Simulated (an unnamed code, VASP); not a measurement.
**One calculation of ZrC, two programs**

File INCAR:

```
SYSTEM = ZrC
ALGO = Normal
EDIFF = 1E-6
ENCUT = 1300
GGA = PS
GGA_COMPAT = .False.
ISIF = 2
ISMEAR = -1
LASPH = .True.
LCHARG = .True.
LDAU = .True.
LDAUJ = 0 0
LDAUL = 2 -1
LDAUPRINT = 1
LDAUTYPE = 2
LDAUU = 2 0
LELF = .True.
LMAXMIX = 4
LREAL = .False.
LVHAR = .True.
LWAVE = .False.
NBANDS = 24
NELM = 200
PREC = Accurate
SIGMA = 0.05
```

The input KPOINTS:

```
k-points
0
Gamma
  9 9 5
  0 0 0
```

Contents of POSCAR:

```
ZrC
1.0
    3.3914762718      0.0000000000      0.0000000000
   -1.6957381359      2.9371046077      0.0000000000
    0.0000000000      0.0000000000      5.2900530000
Zr C
2 2
Direct
    0.6666666667      0.3333333333      0.7500000000
    0.3333333333      0.6666666667      0.2500000000
    0.0000000000      0.0000000000      0.5000000000
    0.0000000000      0.0000000000      0.0000000000
```

Contents of input.yaml:

```yaml
crystal:
  lattice:
    - [3.3914762718, 0.0, 0.0]
    - [-1.6957381359, 2.9371046077, 0.0]
    - [0.0, 0.0, 5.290053]
  atoms:
    - { symbol: Zr, position: [0.6666666667, 0.3333333333, 0.75] }
    - { symbol: Zr, position: [0.3333333333, 0.6666666667, 0.25] }
    - { symbol: C, position: [0.0, 0.0, 0.5] }
    - { symbol: C, position: [0.0, 0.0, 0.0] }
hamiltonian:
  xc: pbesol
  pseudopotentials: { kind: paw }
  hubbard: { sites: [{ species: Zr, l: d, u_eff: 2.0 }] }
kpoints:
  mp_grid: { grid: [9, 9, 5] }
scf:
  occupations: { method: fermi_dirac, width: 0.05 }
  n_extra_bands: 10
output:
  forces: true
  stress: true
  eigenvalues: true
  dos: { projected: true, de: 0.05, nscf_kmesh: { grid: [14, 14, 8] } }
  write_density: true
  write_potential: true
  elf: true
  volumetric_format: npy
```

Alike in both runs: functional PBEsol; k mesh 9 × 9 × 5; occupations fermi-dirac, width 0.05 eV; no spin polarisation; Hubbard terms Zr d U = 2.0 eV.

|  | VASP | unnamed code |
| --- | --- | --- |
| version | VASP 6.6.1 | unnamed code |
| potentials or method | VASP PAW PBE potentials, release 64 (Zr_sv, C_h) | unnamed-code PAW |
| plane-wave cutoff (eV) | 1300 | 420 |
| valence electrons in the cell | 32 | 32 |
| task | single point | projected density of states |

```tsv
	VASP	unnamed code	unnamed code less VASP
gap on the k mesh at the Fermi level (eV)	none	none	-
pressure (GPa)	-2.1	-5.5	-3.40
traceless stress, the component that is largest in VASP (GPa)	1.91	2.55	+0.641
```

VASP's potentials were made for PBE, not for PBEsol. The programs project onto different local orbitals, so the same U acts differently, and such runs can settle in different states. A gap of «none» marks a metal or a gap that the smearing closes.

Time and hardware:

- unnamed code: 16 s of wall time on 2 threads of an Intel Xeon at 2.5 GHz (Skylake/Cascade Lake), started by `dft run input.yaml --threads 2 --pin off --max-ram 5632MiB --backend cpu --events-out ev --progress --plain --runs-dir out`.

Each run was timed once on a host shared with other jobs, which can slow it. A time includes anything else that the run computed. The unnamed code was a development build.
